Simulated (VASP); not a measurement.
## Sn2Pb: single point with PBE

The system is Sn2Pb.

```
CELL_PARAMETERS angstrom
0.00000 4.50986 4.50986
4.50986 0.00000 4.50986
4.50986 4.50986 0.00000
ATOMIC_POSITIONS crystal
Sn 0.62500 0.62500 0.62500
Sn 0.62500 0.62500 0.12500
Sn 0.62500 0.12500 0.62500
Sn 0.12500 0.62500 0.62500
Pb 0.00000 0.00000 0.00000
Pb 0.25000 0.25000 0.25000
```

The cell was generated, and may not be a known phase.

| Item | Value |
| --- | --- |
| Program | VASP 6.6.1 |
| Task | single point |
| Functional | PBE |
| Potentials or basis | VASP PAW PBE potentials, release 64 (Sn_d, Pb_d) |
| Cutoff | 500 eV |
| k mesh | 3 × 3 × 3 |
| Occupations | gaussian, width 0.2 eV |
| Spin | no spin polarisation |

The pressure is -0.5 GPa. The band gap on the k mesh is zero (bands 42 and 43 overlap by 0.71 eV).

Levels at points of the mesh, in eV from the Fermi level:
```csv
k point,band 40,band 41,band 42,band 43,band 44,band 45
"(0.00, 0.00, 0.00)",-3.03,-0.94,-0.94,-0.79,-0.79,-0.79
```

Wall time 55 s on 1 thread of Intel(R) Xeon(R) Processor (Emerald Rapids), on a shared host, peak memory 0.32 GiB.

Caveat: the k points lie up to 0.40 Å⁻¹ apart, too coarse for converged energies and pressures of a metal; spin-orbit coupling is left out, which moves the levels of the heavy elements.
